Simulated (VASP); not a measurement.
Set up this calculation in VASP 6.6.1, as the native input.

```
Task                   : single point
Functional             : PBE
Potentials or basis    : VASP PAW PBE potentials, release 64 (V_sv)
Cutoff                 : 520 eV
k mesh                 : 16 × 16 × 16
Occupations            : fermi-dirac, width 0.05 eV
Spin                   : collinear spin, ferromagnetic start
Starting moments       : [1.5] μB
Dipole correction      : no
Further INCAR settings : ALGO = Normal; EDIFF = 1e-06; NBANDS = 16
```

The structure of V lies in POSCAR:

```
V
1.0
   -1.5137079038      1.5137079038      1.5137079038
    1.5137079038     -1.5137079038      1.5137079038
    1.5137079038      1.5137079038     -1.5137079038
V
1
Direct
    0.0000000000      0.0000000000      0.0000000000
```

These files were run (other wordings do the same):

INCAR

```
ALGO = Normal
EDIFF = 1E-6
ENCUT = 520
GGA = PE
ISIF = 2
ISMEAR = -1
ISPIN = 2
LASPH = True
LCHARG = True
LELF = True
LMAXMIX = 4
LORBIT = 11
LREAL = False
LVHAR = True
LWAVE = False
MAGMOM = 1.5
NBANDS = 16
NELM = 150
PREC = Accurate
SIGMA = 0.05
```

KPOINTS

```
k-points
0
Gamma
  16 16 16
```

Potentials or basis: VASP PAW PBE potentials, release 64 (V_sv).

The run is started by

```bash
$ cat potpaw_PBE.64/V_sv/POTCAR > POTCAR
$ mpirun -np 1 vasp_std > vasp.out
```

It gave:

```yaml
Pressure: -4.8 GPa
Net_moment: 0.00 μB per cell
Valence_electrons_inside_the_program's_atomic_spheres: V 11.60
```

Caveat: the cell stands under tension; the moments typed at the start vanished in this run.

Run time: 45 s on 1 thread of AMD EPYC 7R13, on a shared host, peak memory 0.17 GiB.
